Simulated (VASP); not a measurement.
A run of VASP 6.6.1 is set up as follows.

File INCAR:

```
ALGO     = Normal         # electronic algorithm
EDIFF    = 1E-6           # SCF threshold, eV
ENCUT    = 520            # plane-wave cutoff, eV
GGA      = PE             # functional
ISIF     = 2              # what is computed and relaxed
ISMEAR   = 0              # smearing method
IVDW     = 12             # dispersion correction
LASPH    = T              # aspherical terms in the spheres
LCHARG   = T              # write CHGCAR
LDAU     = T              # DFT+U
LDAUJ    = 0 0          
LDAUL    = 2 -1           # shell
LDAUPRINT= 1            
LDAUTYPE = 2            
LDAUU    = 4 0            # U, eV
LELF     = T              # ELF
LMAXMIX  = 4              # l up to which the mixer works
LREAL    = F              # projectors in reciprocal space
LVHAR    = T            
LWAVE    = F              # write WAVECAR
NBANDS   = 19             # bands
NELM     = 150            # most SCF steps
PREC     = Accurate       # precision mode
SIGMA    = 0.05           # smearing width, eV
```

KPOINTS

```
k-points
0
Gamma
  12 12 12
```

Contents of POSCAR:

```
TiO2
1.0
    1.4628233718      0.8445614675      4.7610403974
   -1.4628233718      0.8445614675      4.7610403974
    0.0000000000     -1.6891229350      4.7610403973
Ti O
1 2
Direct
    0.0000000000      0.0000000000      0.0000000000
    0.6017580785      0.6017580785      0.6017580785
    0.3982419215      0.3982419215      0.3982419215
```

Potentials or basis: VASP PAW PBE potentials, release 64 (Ti_sv, O).

Launch:

```console
$ cat potpaw_PBE.64/Ti_sv/POTCAR potpaw_PBE.64/O/POTCAR > POTCAR
$ mpirun -np 1 vasp_std > vasp.out
```

(1) Predict the pressure.

(2) Estimate the dispersion energy per atom.

Results:

(1) 22.6 GPa.

(2) -0.212 eV.

Caveat: the stress differs along the axes, from 15 to 26 GPa.

Timing: the PBE+D3(BJ)+U single point behind this (3 atoms in its input) took 5.6 min of wall time on one MPI rank of Intel Xeon 6975P-C (Granite Rapids). The host was shared, so the time is rough.
